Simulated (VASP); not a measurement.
# Zn2Co (Fm-3m) in VASP: further runs

Runs on Zn2Co. Level: r2SCAN. Tasks: single point, relaxation of cell and atoms.

Everything below comes from runs of VASP 6.6.1. Logs are shortened: lines on timing, memory, paths and dates and some standing lists are left out, and cuts for length are marked.

### Step 1. The cell of the first run

It takes space group Fm-3m (No. 225, cubic). Conventional cell: a = 5.567 Å, b = 5.567 Å, c = 5.567 Å, α = 90.00°, β = 90.00°, γ = 90.00°. Within 3.2 Å of Zn (site symmetry -43m) lie 4 Co at 2.41 Å and 6 Zn at 2.78 Å. Co (site symmetry m-3m) has 8 Zn at 2.41 Å within 3.2 Å.

### Step 2. Single point, r2SCAN

Input file POSCAR:

```
Zn2Co
1.0
    0.0000000000      2.7836037109      2.7836037109
    2.7836037109      0.0000000000      2.7836037109
    2.7836037109      2.7836037109      0.0000000000
Zn Co
2 1
Direct
    0.2500000000      0.2500000000      0.2500000000
    0.7500000000      0.7500000000      0.7500000000
    0.0000000000      0.0000000000      0.0000000000
```

Input file INCAR.step1:

```
SYSTEM = Zn2Co
ALGO = Normal
EDIFF = 1E-4
ENCUT = 520
GGA = PE
ISMEAR = 0
LASPH = .True.
LCHARG = .False.
LREAL = .False.
LWAVE = .True.
NBANDS = 24
NELM = 80
PREC = Accurate
SIGMA = 0.1
```

Input file INCAR.step2:

```
SYSTEM = Zn2Co
ALGO = Normal
EDIFF = 1E-7
ENCUT = 520
ISIF = 2
ISMEAR = 0
ISTART = 1
LASPH = .True.
LCHARG = .False.
LMIXTAU = .True.
LREAL = .False.
LWAVE = .False.
METAGGA = R2SCAN
NBANDS = 24
NELM = 80
PREC = Accurate
SIGMA = 0.1
```

Input file KPOINTS:

```
k-points
0
Gamma
  6 6 6
  0 0 0
```

Potentials or basis: VASP PAW PBE potentials, release 64 (Zn, Co).

Started as:

```
$ cat potpaw_PBE.64/Zn/POTCAR potpaw_PBE.64/Co/POTCAR > POTCAR
$ cp INCAR.step1 INCAR
$ mpirun -np 1 vasp_std > vasp.out
$ cp INCAR.step2 INCAR
$ mpirun -np 1 vasp_std > vasp.out
```

OUTCAR:

```text
SYSTEM = Zn2Co
   EDIFF = 1E-7
   ENCUT = 520
   ISIF = 2
   ISMEAR = 0
   ISTART = 1
   LASPH = .True.
   LREAL = .False.
   METAGGA = R2SCAN
   NELM = 80
   PREC = Accurate

 ion  position               nearest neighbor table
   1  0.250  0.250  0.250-   3 2.41   3 2.41   3 2.41   3 2.41   2 2.78   2 2.78   2 2.78   2 2.78
                             2 2.78   2 2.78
   2  0.750  0.750  0.750-   3 2.41   3 2.41   3 2.41   3 2.41   1 2.78   1 2.78   1 2.78   1 2.78
                             1 2.78   1 2.78
   3  0.000  0.000  0.000-   2 2.41   2 2.41   2 2.41   1 2.41   2 2.41   1 2.41   1 2.41   1 2.41

  LATTYP: Found a face centered cubic cell.
 ALAT       =     5.5672074218

  Lattice vectors:

 A1 = (   0.0000000000,   2.7836037109,   2.7836037109)
 A2 = (   2.7836037109,   0.0000000000,   2.7836037109)
 A3 = (   2.7836037109,   2.7836037109,   0.0000000000)

Analysis of symmetry for initial positions (statically):
=====================================================================
 Subroutine PRICEL returns:
 Original cell was already a primitive cell.

 Routine SETGRP: Setting up the symmetry group for a
 face centered cubic supercell.

 Subroutine GETGRP returns: Found 48 space group operations
 (whereof 48 operations were pure point group operations)
 out of a pool of 48 trial point group operations.

The static configuration has the point symmetry O_h .

Analysis of symmetry for dynamics (positions and initial velocities):
=====================================================================
 Subroutine PRICEL returns:
 Original cell was already a primitive cell.

 Routine SETGRP: Setting up the symmetry group for a
 face centered cubic supercell.

 Subroutine GETGRP returns: Found 48 space group operations
 (whereof 48 operations were pure point group operations)
 out of a pool of 48 trial point group operations.

The dynamic configuration has the point symmetry O_h .

 Subroutine INISYM returns: Found 48 space group operations
 (whereof 48 operations are pure point group operations),
 and found     1 'primitive' translations

----------------------------------------------------------------------------------------

                                     Primitive cell

  volume of cell :      43.1372

  direct lattice vectors                    reciprocal lattice vectors
     0.000000000  2.783603711  2.783603711    -0.179623270  0.179623270  0.179623270
     2.783603711  0.000000000  2.783603711     0.179623270 -0.179623270  0.179623270
     2.783603711  2.783603711  0.000000000     0.179623270  0.179623270 -0.179623270

  length of vectors
     3.936610120  3.936610120  3.936610120     0.311116629  0.311116629  0.311116629

  position of ions in fractional coordinates (direct lattice)
     0.250000000  0.250000000  0.250000000
     0.750000000  0.750000000  0.750000000
     0.000000000  0.000000000  0.000000000

  ion indices of the primitive-cell ions
   primitive index   ion index
                 1           1
                 2           2
                 3           3

----------------------------------------------------------------------------------------

 KPOINTS: k-points

Automatic generation of k-mesh.
 Grid dimensions read from file:
 generate k-points for:    6    6    6

 Generating k-lattice:

  Cartesian coordinates                     Fractional coordinates (reciprocal lattice)
    -0.029937212  0.029937212  0.029937212     0.166666667  0.000000000  0.000000000
     0.029937212 -0.029937212  0.029937212     0.000000000  0.166666667  0.000000000
     0.029937212  0.029937212 -0.029937212     0.000000000  0.000000000  0.166666667

  Length of vectors
     0.051852772  0.051852772  0.051852772

  Shift w.r.t. Gamma in fractional coordinates (k-lattice)
     0.000000000  0.000000000  0.000000000

 Subroutine IBZKPT returns following result:
 ===========================================

 Found     16 irreducible k-points:

 Following reciprocal coordinates:
            Coordinates               Weight
  0.000000  0.000000  0.000000      1.000000
  0.166667  0.000000  0.000000      8.000000
  0.333333  0.000000  0.000000      8.000000
  0.500000  0.000000  0.000000      4.000000
  0.166667  0.166667  0.000000      6.000000
  0.333333  0.166667  0.000000     24.000000
[... 8 lines left out ...]
 -0.333333  0.333333  0.166667     24.000000
 -0.333333  0.500000  0.166667     12.000000
   k-points           NKPTS =     16   k-points in BZ     NKDIM =     16   number of bands    NBANDS=     24
   number of dos      NEDOS =    301   number of ions     NIONS =      3
   total plane-waves  NPLWV =  27000
   dimension x,y,z NGX =    30 NGY =   30 NGZ =   30
   dimension x,y,z NGXF=    60 NGYF=   60 NGZF=   60
   ions per type =               2   1
   NGX,Y,Z   is equivalent  to a cutoff of  12.67, 12.67, 12.67 a.u.
   NGXF,Y,Z  is equivalent  to a cutoff of  25.34, 25.34, 25.34 a.u.
 SYSTEM =  Zn2Co
   PREC   = accura    normal or accurate (medium, high low for compatibility)
   ISTART =      1    job   : 0-new  1-cont  2-samecut
   ICHARG =      0    charge: 1-file 2-atom 10-const
   ISPIN  =      1    spin polarized calculation?
   LNONCOLLINEAR =      F non collinear calculations
   LSORBIT =      F    spin-orbit coupling
   LASPH  =      T    aspherical Exc in radial PAW
   ENCUT  =  520.0 eV  38.22 Ry    6.18 a.u.   7.32  7.32  7.32*2*pi/ulx,y,z
   NELM   =     80;   NELMIN=  2; NELMDL=  0     # of ELM steps
   EDIFF  = 0.1E-06   stopping-criterion for ELM
   LREAL  =      F    real-space projection
   EDIFFG = 0.1E-05   stopping-criterion for IOM
   NSW    =      0    number of steps for IOM
   IBRION =     -1    ionic relax: 0-MD 1-quasi-New 2-CG
   NFREE  =      0    steps in history (QN), initial steepest desc. (CG)
   ISIF   =      2    stress and relaxation
   ISYM   =      2    0-nonsym 1-usesym 2-fastsym
   POTIM  = 0.5000    time-step for ionic-motion
   TEBEG  =    0.0;   TEEND  =   0.0 temperature during run
   PSTRESS=    0.0 pullay stress
   NELECT =      33.0000    total number of electrons
   NUPDOWN=      -1.0000    fix difference up-down
   EMIN   =  10.00;   EMAX   =-10.00  energy-range for DOS
   EFERMI =   0.00;   METHOD = LEGACY
   ISMEAR =     0;   SIGMA  =   0.10  broadening in eV -4-tet -1-fermi 0-gaus
   EFERMI_NEDOS =   21; number of points for ismear=-14 and -15
   IALGO  =     38    algorithm
   IMIX   =      4    mixing-type and parameters
     AMIX     =   0.40;   BMIX     =  1.00
     AMIX_MAG =   1.60;   BMIX_MAG =  1.00
  volume/ion in A,a.u.               =      14.38        97.03
  Fermi-wavevector in a.u.,A,eV,Ry     =   1.497254  2.829399 30.501116  2.241769
  Thomas-Fermi vector in A             =   2.609165
   LORBIT       =      0    0 simple, 1 ext, 2 COOP (PROOUT), +10 PAW based schemes
   METAGGA = R2SCAN    functional components
   LHFCALC =     F    Hartree Fock is set to
   AEXX    =    0.0000 exact exchange contribution
   IVDW    =     0    specifies the selected vdW correction
   LEPSILON=     F    determine dielectric tensor
   LRPA    =     F    only Hartree local field effects (RPA)
 non-spin polarized calculation
 Gauss-broadening in eV      SIGMA  =   0.10
  energy-cutoff  :      520.00
  volume of cell :       43.14
 maximum number of plane-waves:      1211
 NGX is ok and might be reduce to    30
   NGX = 15   NGY = 15   NGZ = 15

 number of electron      32.9999971 magnetization

 Free energy of the ion-electron system (eV)
  ---------------------------------------------------
  ext. energy  EPLUGINS =         0.00000000
  ---------------------------------------------------
  free energy    TOTEN  =       -29.89091302 eV

  energy without entropy =      -29.87946923  energy(sigma->0) =      -29.88519113

 E-fermi :   3.6722     XC(G=0): -12.6158

 val. band max:        3.6303121013   @ k =  -0.3333   0.5000   0.1667
 cond. band min:       3.7071250311   @ k =  -0.3333   0.3333   0.0000
 fundamental gap:      0.0768129298
 Fermi energy:         3.6722427315

 k-point     1 :       0.0000    0.0000    0.0000
  band No.  band energies     occupation
      1      -5.7017      2.00000
      2      -4.0098      2.00000
      3      -4.0098      2.00000
      4      -3.7833      2.00000
      5      -3.7833      2.00000
      6      -3.7833      2.00000
[... 16 lines left out ...]
     23      11.7752      0.00000
     24      14.4609      0.00000

 k-point     2 :       0.1667    0.0000    0.0000
  band No.  band energies     occupation
      1      -5.2763      2.00000
      2      -3.9378      2.00000
      3      -3.9378      2.00000
      4      -3.7741      2.00000
      5      -3.7308      2.00000
      6      -3.7308      2.00000
[... 16 lines left out ...]
     23      13.4167      0.00000
     24      14.1777      0.00000

 k-point     3 :       0.3333    0.0000    0.0000
  band No.  band energies     occupation
      1      -4.1848      2.00000
      2      -3.7404      2.00000
      3      -3.7404      2.00000
      4      -3.6661      2.00000
      5      -3.5921      2.00000
      6      -3.5920      2.00000
[... 16 lines left out ...]
     23      12.4261      0.00000
     24      16.5491      0.00000

 k-point     4 :       0.5000    0.0000    0.0000
  band No.  band energies     occupation
      1      -3.7987      2.00000
      2      -3.4915      2.00000
      3      -3.4913      2.00000
      4      -3.4868      2.00000
      5      -3.4868      2.00000
      6      -3.4593      2.00000
[... 16 lines left out ...]
     23      12.0396      0.00000
     24      19.2225      0.00000

 k-point     5 :       0.1667    0.1667    0.0000
  band No.  band energies     occupation
      1      -5.1476      2.00000
      2      -3.9607      2.00000
      3      -3.8600      2.00000
      4      -3.8319      2.00000
      5      -3.6878      2.00000
      6      -3.6877      2.00000
[... 235 lines left out ...]
 k-point    14 :       0.5000    0.3333    0.1667
  band No.  band energies     occupation
      1      -3.9754      2.00000
      2      -3.8512      2.00000
      3      -3.6729      2.00000
      4      -3.5763      2.00000
      5      -3.4822      2.00000
      6      -3.4717      2.00000
[... 16 lines left out ...]
     23      16.7400      0.00000
     24      17.6994      0.00000

 k-point    15 :      -0.3333    0.3333    0.1667
  band No.  band energies     occupation
      1      -3.8223      2.00000
      2      -3.7738      2.00000
      3      -3.7591      2.00000
      4      -3.6397      2.00000
      5      -3.3746      2.00000
      6      -3.3605      2.00000
[... 16 lines left out ...]
     23      15.5682      0.00000
     24      17.6595      0.00000

 k-point    16 :      -0.3333    0.5000    0.1667
  band No.  band energies     occupation
      1      -3.9199      2.00000
      2      -3.8285      2.00000
      3      -3.8159      2.00000
      4      -3.5616      2.00000
      5      -3.5388      2.00000
      6      -3.3588      2.00000
[... 16 lines left out ...]
     23      16.6715      0.00000
     24      19.7242      0.00000

------------------------ aborting loop because EDIFF is reached ----------------------------------------

  FORCE on cell =-STRESS in cart. coord.  units (eV):
  Direction    XX          YY          ZZ          XY          YZ          ZX
  --------------------------------------------------------------------------------------
  -------------------------------------------------------------------------------------
  Total        0.1833033      0.1833033      0.1833033     -0.0000000     -0.0000000      0.0000000
  in kB        6.8081419      6.8081419      6.8081419     -0.0000000     -0.0000000      0.0000000
  external PRESSURE =       6.8081419 kB  Pullay stress =       0.0000000 kB

 VOLUME and BASIS-vectors are now :
 -----------------------------------------------------------------------------
  energy-cutoff  :      520.00
  volume of cell :       43.14
      direct lattice vectors                 reciprocal lattice vectors
     0.000000000  2.783603711  2.783603711    -0.179623270  0.179623270  0.179623270
     2.783603711  0.000000000  2.783603711     0.179623270 -0.179623270  0.179623270
     2.783603711  2.783603711  0.000000000     0.179623270  0.179623270 -0.179623270

 POSITION                                       TOTAL-FORCE (eV/Angst)
 -----------------------------------------------------------------------------------
      1.39180      1.39180      1.39180        -0.000000      0.000000     -0.000000
      4.17541      4.17541      4.17541         0.000000     -0.000000      0.000000
      0.00000      0.00000      0.00000         0.000000     -0.000000      0.000000
 -----------------------------------------------------------------------------------
    total drift:                                0.000000     -0.000000      0.000000

  FREE ENERGIE OF THE ION-ELECTRON SYSTEM (eV)
  ---------------------------------------------------
  free  energy   TOTEN  =       -29.8909130195 eV

  energy  without entropy=      -29.8794692329  energy(sigma->0) =      -29.88519113
```

Run time: 81 s. Hardware: 1 thread of Intel Xeon Platinum 8488C (Sapphire Rapids), shared host; peak memory 0.17 GiB.

What came out:

```yaml
Free_energy: -29.8909 eV
Pressure: 0.7 GPa
Band_gap_on_the_k_mesh: zero (an odd number of electrons rules out a gap without spin polarisation)
```

Caveat: the PAW data sets were made with another functional, which shifts forces and pressure a little; the run has no spin polarisation.

[end of part 1 of 2]

The gap in the log of VASP goes by the Fermi energy; the results here count the filled bands.